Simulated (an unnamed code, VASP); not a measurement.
# One calculation of SiMo3, two programs

```
Si Mo
1.0
     4.82687    0.00000    0.00000
     0.00000    4.82687    0.00000
     0.00000    0.00000    4.82687
Si Mo
2 6
Direct
  0.00000 0.00000 0.00000
  0.50000 0.50000 0.50000
  0.25000 0.00000 0.50000
  0.50000 0.75000 0.00000
  0.75000 0.00000 0.50000
  0.50000 0.25000 0.00000
  0.00000 0.50000 0.75000
  0.00000 0.50000 0.25000
```

Change from the starting cell: volume scaled by 0.96, ions relaxed.

Alike in both runs: functional PBE; k mesh 10 × 10 × 10; occupations fermi-dirac, width 0.05 eV; no spin polarisation.

The unnamed code relaxed the structure, and its values are those at the end. VASP's run is a single point on that final structure, the one shown.

```csv
,VASP,unnamed code
version,VASP 6.6.1,unnamed code
potentials or method,"VASP PAW PBE potentials, release 64 (Si, Mo_sv)","plane-wave PAW, scalar-relativistic"
plane-wave cutoff (eV),500,420
valence electrons in the cell,92,92
```

VASP gave:

```
pressure (GPa) : 14.1
```

Which values does the unnamed code return?

Pressure (GPa): 13.5.

The unnamed code's warnings: stress scf threshold loose.

How long it took:

- unnamed code: 50 s of wall time on 1 thread of an Intel Xeon at 2.5 GHz (Skylake/Cascade Lake), started by `dft run input.yaml --threads 1 --pin off --max-ram 3072MiB --backend cpu --events-out ev --progress --plain --runs-dir out`.

Each run was timed once on a host shared with other jobs, which can slow it. The unnamed code's time covers its whole relaxation. The unnamed code was a development build.
